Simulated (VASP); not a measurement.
# Sr3Cl2 (R-3c) in VASP: a series of runs, part 3 of 3

VASP 6.6.1.

## Step 5: Single point, PBE

This run uses another cell than the first one, of 35.52 Å³/atom.

INCAR

```
SYSTEM = Sr3Cl2
PREC = Accurate ; ENCUT = 520
EDIFF = 1E-6 ; ISMEAR = 0
SIGMA = 0.1 ; LREAL = .FALSE.
LASPH = .TRUE. ; NELM = 80
ALGO = Normal ; ISIF = 2
LWAVE = .FALSE. ; LCHARG = .FALSE.
GGA = PE ; NBANDS = 55
```

KPOINTS

```
Automatic mesh
0
G
  6 6 6
  0 0 0
```

POSCAR

```
Sr3Cl2
1.0
    3.7833242043      2.1843032478      7.1636043694
   -3.7833242043      2.1843032478      7.1636043694
    0.0000000000     -4.3686064956      7.1636043694
Sr Cl
6 4
Direct
    0.5897159612      0.9102840388      0.2500000000
    0.2500000000      0.5897159612      0.9102840388
    0.9102840388      0.2500000000      0.5897159612
    0.4102840388      0.0897159612      0.7500000000
    0.7500000000      0.4102840388      0.0897159612
    0.0897159612      0.7500000000      0.4102840388
    0.3304060031      0.3304060031      0.3304060031
    0.1695939969      0.1695939969      0.1695939969
    0.6695939969      0.6695939969      0.6695939969
    0.8304060031      0.8304060031      0.8304060031
```

Potentials or basis: VASP PAW PBE potentials, release 64 (Sr_sv, Cl).

Command:

```
> cat potpaw_PBE.64/Sr_sv/POTCAR potpaw_PBE.64/Cl/POTCAR > POTCAR
> mpirun -np 1 vasp_std > vasp.out
```

OUTCAR:

```text
SYSTEM = Sr3Cl2
   PREC = Accurate
   ENCUT = 520
   EDIFF = 1E-6
   ISMEAR = 0
   LREAL = .FALSE.
   LASPH = .TRUE.
   NELM = 80
   ISIF = 2
   GGA = PE

 ion  position               nearest neighbor table
   1  0.590  0.910  0.250-   7 3.10   8 3.10   9 3.11  10 3.11   2 4.33   3 4.33   3 4.33   2 4.33
                             6 4.37   5 4.37   5 4.37   6 4.37   4 4.41   4 4.41   3 4.45   2 4.45
   2  0.250  0.590  0.910-   7 3.10   8 3.10  10 3.11   9 3.11   3 4.33   3 4.33   1 4.33   1 4.33
                             4 4.37   4 4.37   6 4.37   6 4.37   5 4.41   5 4.41   1 4.45   3 4.45
   3  0.910  0.250  0.590-   7 3.10   8 3.10   9 3.11  10 3.11   2 4.33   2 4.33   1 4.33   1 4.33
                             4 4.37   4 4.37   5 4.37   5 4.37   6 4.41   6 4.41   1 4.45   2 4.45
   4  0.410  0.090  0.750-   9 3.10  10 3.10   7 3.11   8 3.11   6 4.33   5 4.33   5 4.33   6 4.33
                             3 4.37   2 4.37   3 4.37   2 4.37   1 4.41   1 4.41   6 4.45   5 4.45
   5  0.750  0.410  0.090-   9 3.10  10 3.10   8 3.11   7 3.11   6 4.33   6 4.33   4 4.33   4 4.33
                             1 4.37   1 4.37   3 4.37   3 4.37   2 4.41   2 4.41   4 4.45   6 4.45
   6  0.090  0.750  0.410-   9 3.10  10 3.10   7 3.11   8 3.11   5 4.33   5 4.33   4 4.33   4 4.33
                             1 4.37   1 4.37   2 4.37   2 4.37   3 4.41   3 4.41   4 4.45   5 4.45
   7  0.330  0.330  0.330-   1 3.10   2 3.10   3 3.10   6 3.11   5 3.11   4 3.11
   8  0.170  0.170  0.170-   1 3.10   2 3.10   3 3.10   5 3.11   6 3.11   4 3.11
   9  0.670  0.670  0.670-   4 3.10   5 3.10   6 3.10   3 3.11   2 3.11   1 3.11
  10  0.830  0.830  0.830-   4 3.10   5 3.10   6 3.10   2 3.11   3 3.11   1 3.11

  LATTYP: Found a trigonal (rhomboedric) cell.
 ALAT       =     8.3905870042
 COS(alpha) =     0.5933765477

  Lattice vectors:

 A1 = (   3.7833242043,   2.1843032478,   7.1636043694)
 A2 = (  -3.7833242043,   2.1843032478,   7.1636043694)
 A3 = (   0.0000000000,  -4.3686064956,   7.1636043694)

Analysis of symmetry for initial positions (statically):
=====================================================================
 Subroutine PRICEL returns:
 Original cell was already a primitive cell.

 Routine SETGRP: Setting up the symmetry group for a
 trigonal (rhombohedral) supercell.

 Subroutine GETGRP returns: Found 12 space group operations
 (whereof  6 operations were pure point group operations)
 out of a pool of 12 trial point group operations.

The static configuration has the point symmetry S_6 .
 The point group associated with its full space group is D_3d.

Analysis of symmetry for dynamics (positions and initial velocities):
=====================================================================
 Subroutine PRICEL returns:
 Original cell was already a primitive cell.

 Routine SETGRP: Setting up the symmetry group for a
 trigonal (rhombohedral) supercell.

 Subroutine GETGRP returns: Found 12 space group operations
 (whereof  6 operations were pure point group operations)
 out of a pool of 12 trial point group operations.

The dynamic configuration has the point symmetry S_6 .
 The point group associated with its full space group is D_3d.

 Subroutine INISYM returns: Found 12 space group operations
 (whereof  6 operations are pure point group operations),
 and found     1 'primitive' translations

----------------------------------------------------------------------------------------

                                     Primitive cell

  volume of cell :     355.1970

  direct lattice vectors                    reciprocal lattice vectors
[... 91 lines left out ...]
   NGX,Y,Z   is equivalent  to a cutoff of  12.68, 12.68, 12.68 a.u.
   NGXF,Y,Z  is equivalent  to a cutoff of  25.36, 25.36, 25.36 a.u.
 SYSTEM =  Sr3Cl2
   PREC   = accura    normal or accurate (medium, high low for compatibility)
   ISTART =      0    job   : 0-new  1-cont  2-samecut
   ICHARG =      2    charge: 1-file 2-atom 10-const
   ISPIN  =      1    spin polarized calculation?
   LNONCOLLINEAR =      F non collinear calculations
   LSORBIT =      F    spin-orbit coupling
   LASPH  =      T    aspherical Exc in radial PAW
   ENCUT  =  520.0 eV  38.22 Ry    6.18 a.u.  15.60 15.60 15.60*2*pi/ulx,y,z
   NELM   =     80;   NELMIN=  2; NELMDL= -5     # of ELM steps
   EDIFF  = 0.1E-05   stopping-criterion for ELM
   LREAL  =      F    real-space projection
   EDIFFG = 0.1E-04   stopping-criterion for IOM
   NSW    =      0    number of steps for IOM
   IBRION =     -1    ionic relax: 0-MD 1-quasi-New 2-CG
   NFREE  =      0    steps in history (QN), initial steepest desc. (CG)
   ISIF   =      2    stress and relaxation
   ISYM   =      2    0-nonsym 1-usesym 2-fastsym
   POTIM  = 0.5000    time-step for ionic-motion
   TEBEG  =    0.0;   TEEND  =   0.0 temperature during run
   PSTRESS=    0.0 pullay stress
   NELECT =      88.0000    total number of electrons
   NUPDOWN=      -1.0000    fix difference up-down
   EMIN   =  10.00;   EMAX   =-10.00  energy-range for DOS
   EFERMI =   0.00;   METHOD = LEGACY
   ISMEAR =     0;   SIGMA  =   0.10  broadening in eV -4-tet -1-fermi 0-gaus
   EFERMI_NEDOS =   21; number of points for ismear=-14 and -15
   IALGO  =     38    algorithm
   IMIX   =      4    mixing-type and parameters
     AMIX     =   0.40;   BMIX     =  1.00
     AMIX_MAG =   1.60;   BMIX_MAG =  1.00
  volume/ion in A,a.u.               =      35.52       239.70
  Fermi-wavevector in a.u.,A,eV,Ry     =   1.028204  1.943024 14.384126  1.057203
  Thomas-Fermi vector in A             =   2.162188
   LORBIT       =      0    0 simple, 1 ext, 2 COOP (PROOUT), +10 PAW based schemes
   GGA     = PE    functional components
   LHFCALC =     F    Hartree Fock is set to
   AEXX    =    0.0000 exact exchange contribution
   IVDW    =     0    specifies the selected vdW correction
   LEPSILON=     F    determine dielectric tensor
   LRPA    =     F    only Hartree local field effects (RPA)
 non-spin polarized calculation
 Gauss-broadening in eV      SIGMA  =   0.10
  energy-cutoff  :      520.00
  volume of cell :      355.20
 maximum number of plane-waves:      9608
 NGX is ok and might be reduce to    64

 number of electron      88.0000003 magnetization

 Free energy of the ion-electron system (eV)
  ---------------------------------------------------
  ext. energy  EPLUGINS =         0.00000000
  ---------------------------------------------------
  free energy    TOTEN  =       -29.93971799 eV

  energy without entropy =      -29.87562509  energy(sigma->0) =      -29.90767154

 E-fermi :   3.4431     XC(G=0):  -8.1926

 val. band max:        3.4424038972   @ k =   0.5000   0.5000   0.1667
 cond. band min:       3.4494881215   @ k =   0.3333  -0.0000   0.0000
 fundamental gap:      0.0070842243
 Fermi energy:         3.4431134568

 k-point     1 :       0.0000    0.0000    0.0000
  band No.  band energies     occupation
      1     -33.3435      2.00000
      2     -33.3323      2.00000
      3     -33.3294      2.00000
      4     -33.3294      2.00000
      5     -33.3293      2.00000
      6     -33.3293      2.00000
[... 1381 lines left out ...]
     54       5.5822      0.00000
     55       5.9783      0.00000

 [... further k-points ...]

------------------------ aborting loop because EDIFF is reached ----------------------------------------

  FORCE on cell =-STRESS in cart. coord.  units (eV):
  Direction    XX          YY          ZZ          XY          YZ          ZX
  --------------------------------------------------------------------------------------
  -------------------------------------------------------------------------------------
  Total        0.1185692      0.1185692      0.0994035      0.0000000     -0.0000000      0.0000000
  in kB        0.5348267      0.5348267      0.4483768      0.0000000     -0.0000000      0.0000000
  external PRESSURE =       0.5060101 kB  Pullay stress =       0.0000000 kB

 VOLUME and BASIS-vectors are now :
 -----------------------------------------------------------------------------
  energy-cutoff  :      520.00
  volume of cell :      355.20
      direct lattice vectors                 reciprocal lattice vectors
     3.783324204  2.184303248  7.163604369     0.132158909  0.076301982  0.046531511
    -3.783324204  2.184303248  7.163604369    -0.132158909  0.076301982  0.046531511
     0.000000000 -4.368606496  7.163604369     0.000000000 -0.152603964  0.046531511

 POSITION                                       TOTAL-FORCE (eV/Angst)
 -----------------------------------------------------------------------------------
     -1.21281      2.18430     12.53631         0.004670      0.000000      0.000000
     -1.28526     -2.14248     12.53631        -0.002335      0.004044      0.000000
      2.49807     -0.04182     12.53631        -0.002335     -0.004044      0.000000
      1.21281     -2.18430      8.95451        -0.004670      0.000000      0.000000
      1.28526      2.14248      8.95451         0.002335     -0.004044      0.000000
     -2.49807      0.04182      8.95451         0.002335      0.004044      0.000000
      0.00000      0.00000      7.10069         0.000000      0.000000      0.001754
      0.00000      0.00000      3.64471         0.000000      0.000000     -0.001754
      0.00000      0.00000     14.39012         0.000000      0.000000     -0.001754
      0.00000      0.00000     17.84610         0.000000     -0.000000      0.001754
 -----------------------------------------------------------------------------------
    total drift:                               -0.000000     -0.000000     -0.000000

  FREE ENERGIE OF THE ION-ELECTRON SYSTEM (eV)
  ---------------------------------------------------
  free  energy   TOTEN  =       -29.9397179944 eV

  energy  without entropy=      -29.8756250863  energy(sigma->0) =      -29.90767154
```

Run time: 8.4 min. Hardware: 1 thread of AMD EPYC 9R45 (Zen 5), shared host; peak memory 0.81 GiB.

What came out:

| Item | Value |
| --- | --- |
| Free energy | -29.9397 eV |
| Pressure | 0.1 GPa |
| Largest force | 0.005 eV/Å |
| Band gap on the k mesh | zero (bands 44 and 45 overlap by 0.30 eV) |

Forces in eV/Å, atoms in the order of the input:
```
Sr   0.005  0.000  0.000
Sr  -0.002  0.004  0.000
Sr  -0.002 -0.004  0.000
Sr  -0.005  0.000  0.000
Sr   0.002 -0.004  0.000
Sr   0.002  0.004  0.000
Cl   0.000  0.000  0.002
Cl   0.000  0.000 -0.002
Cl   0.000  0.000 -0.002
Cl   0.000  0.000  0.002
```

## Step 6: Overview

```tsv
task	cell	k mesh	cutoff (eV)	gap on the mesh (eV)	pressure (GPa)	largest force (eV/Å)
single point	a = 7.850 Å, angles 55.3°, 10 atoms, atomic positions A	3 × 3 × 3	520	none	5.1	1.06
single point	a = 8.311 Å, angles 54.7°, 10 atoms, atomic positions B	3 × 3 × 3	520	none	0.1	0.02
relaxation of cell and atoms	relaxed from a = 7.850 Å, angles 55.3°, 10 atoms, atomic positions A	3 × 3 × 3	600	none	0.0	0.02
single point	a = 8.391 Å, angles 53.6°, 10 atoms, atomic positions C	6 × 6 × 6	520	none	0.1	-
```

Alike in all rows: level PBE; potentials or basis VASP PAW PBE potentials, release 64 (Sr_sv, Cl); no spin polarisation; smearing gaussian 0.1 eV.

Caveats: the cell stands under pressure (at least some runs); forces of over 1 eV/Å act on the atoms, so gaps and moduli don't describe the material at rest (at least some runs); the volume moved by over 15 % at a fixed basis, so the end points are rough (at least some runs).

Total energies depend on the potentials used, so only differences within one code and one set of settings carry meaning.

The gap in the log of VASP goes by the Fermi energy; the results here count the filled bands.